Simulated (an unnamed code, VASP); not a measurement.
## SiRu: VASP beside the unnamed code

```
Si Ru
1.0
     2.91612    0.00000    0.00000
     0.00000    2.91612    0.00000
     0.00000    0.00000    2.91612
Si Ru
1 1
Direct
  0.50000 0.50000 0.50000
  0.00000 0.00000 0.00000
```

Alike in both runs: task single point; functional PBE; dispersion D3(BJ); k mesh 6 × 6 × 6; occupations gaussian, width 0.1 eV; no spin polarisation.

|  | VASP | unnamed code |
| --- | --- | --- |
| version | VASP 6.6.1 | unnamed code |
| potentials or method | VASP PAW PBE potentials, release 64 (Si, Ru_pv) | scalar-relativistic, plane waves, PAW |
| plane-wave cutoff (eV) | 500 | 420 |
| valence electrons in the cell | 18 | 20 |

```tsv
	VASP	unnamed code	unnamed code less VASP
gap on the k mesh at the Fermi level (eV)	none	none	-
pressure (GPa)	-1.9	-1.9	+0.01
```

A gap of «none» marks a metal or a gap that the smearing closes. VASP's potentials hold 18 valence electrons a cell and the unnamed code's 20, so a difference there can come from the potentials and not from the codes.

How long it took:

- unnamed code: 0.5 s of wall time on 2 threads of an Intel Xeon Platinum 8559C (Emerald Rapids), started by `dft run input.yaml --threads 2 --pin off --max-ram 5120MiB --backend cpu --events-out ev --progress --plain --runs-dir out`.

Each time is that of a single run on a shared host, so it is rough. A run may also have computed things that aren't shown. The unnamed code was a development build. These times show the scale of the cost.
